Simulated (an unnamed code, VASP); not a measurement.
One calculation of SnS2, two programs

The input INCAR:

```
PREC = Accurate
ENCUT = 400
EDIFF = 1E-6
ISMEAR = 0
SIGMA = 0.04
LREAL = F
LASPH = T
NELM = 120
ALGO = Normal
ISIF = 2
LWAVE = F
LCHARG = T
LDIPOL = T
IDIPOL = 3
DIPOL = 0.5 0.5 0.422
GGA = PS
IVDW = 13
LELF = T
LVHAR = T
LVACPOTAV = T
NBANDS = 49
GGA_COMPAT = F
NELMDL = -8
```

File KPOINTS:

```
regular mesh
0
Gamma
  6 6 1
```

The input POSCAR:

```
SnS2
1.0
    0.0000000000      6.3900209912      0.0000000000
   -5.5339204846     -3.1950104956      0.0000000000
    0.0000000000      0.0000000000     21.1600000000
S Sn
6 3
Direct
    0.6666670000      0.6666670000      0.3531323043
    0.3333671080      0.9997925237      0.3530618069
    1.0003192171      0.3333837261      0.3531728551
    0.3336515472      0.3329175143      0.4908783730
    1.0000859350      0.6667827484      0.4907950105
    0.6666242849      1.0001250837      0.4907806089
    0.3335004802      0.6666343984      0.4218283458
    0.0002677170     -0.0000028199      0.4217531763
    0.6665887214      0.3332066735      0.4216979138
```

Input for the unnamed code:

```yaml
crystal:
  lattice:
    - [0.0, 6.3900209912, 0.0]
    - [-5.5339204846, -3.1950104956, 0.0]
    - [0.0, 0.0, 21.16]
  atoms:
    - { symbol: S, position: [0.666667, 0.666667, 0.3531323043] }
    - { symbol: S, position: [0.333367108, 0.9997925237, 0.3530618069] }
    - { symbol: S, position: [1.0003192171, 0.3333837261, 0.3531728551] }
    - { symbol: Sn, position: [0.3335004802, 0.6666343984, 0.4218283458] }
    - { symbol: Sn, position: [0.000267717, -2.8199e-06, 0.4217531763] }
    - { symbol: Sn, position: [0.6665887214, 0.3332066735, 0.4216979138] }
    - { symbol: S, position: [0.3336515472, 0.3329175143, 0.490878373] }
    - { symbol: S, position: [1.000085935, 0.6667827484, 0.4907950105] }
    - { symbol: S, position: [0.6666242849, 1.0001250837, 0.4907806089] }
basis:
  ecutwfc: 420
kpoints:
  mp_grid: { grid: [6, 6, 1] }
hamiltonian:
  xc: pbesol
  dispersion: d4
  pseudopotentials: { kind: paw, paw: { folder: soft_1 } }
scf:
  occupations: { method: gaussian, width: 0.04 }
  n_extra_bands: 9
  max_iter: 160
output:
  forces: true
  eigenvalues: true
  write_density: true
  write_potential: true
  elf: true
  volumetric_format: npy
efield:
  axis: 3
  dipole_correction: true
```

Alike in both runs: task single point; functional PBEsol; dispersion D4; k mesh 6 × 6 × 1; occupations gaussian, width 0.04 eV; no spin polarisation.

|  | VASP | unnamed code |
| --- | --- | --- |
| version | VASP 6.6.1 | unnamed code |
| potentials or method | VASP PAW PBE potentials, release 64 (S, Sn_d), cutoff 400 eV | scalar-relativistic, plane waves, PAW |
| valence electrons in the cell | 78 | 78 |

|  | VASP | unnamed code | unnamed code less VASP |
| --- | --- | --- | --- |
| gap on the k mesh at the Fermi level (eV) | 1.57 | 1.57 | -0.002 |
| least direct gap on the mesh (eV) | 1.80 | 1.80 | -0.002 |
| rms of the force components (eV/Å) | 0.034 | 0.034 | +0.0001 |

VASP's potentials were made for PBE, not for PBEsol, and the unnamed code warns of the same on its side.

Run times:

|  | unnamed code | VASP |
| --- | --- | --- |
| wall time | 32 s | not given |
| run on | 4 threads | 1 core |
| processor | Intel Xeon at 2.7 GHz | Intel Xeon Platinum 8375C (Ice Lake) |
| launch command | `dft run input.yaml --threads 4 --pin off --max-ram 12288MiB --backend cpu --events-out ev --progress --plain --runs-dir out` | `mpirun -np 1 vasp_std > vasp.out` |

Each time is that of a single run on a shared host, so it is rough. A time includes anything else that the run computed. The unnamed code was a development build. These times show the scale of the cost.
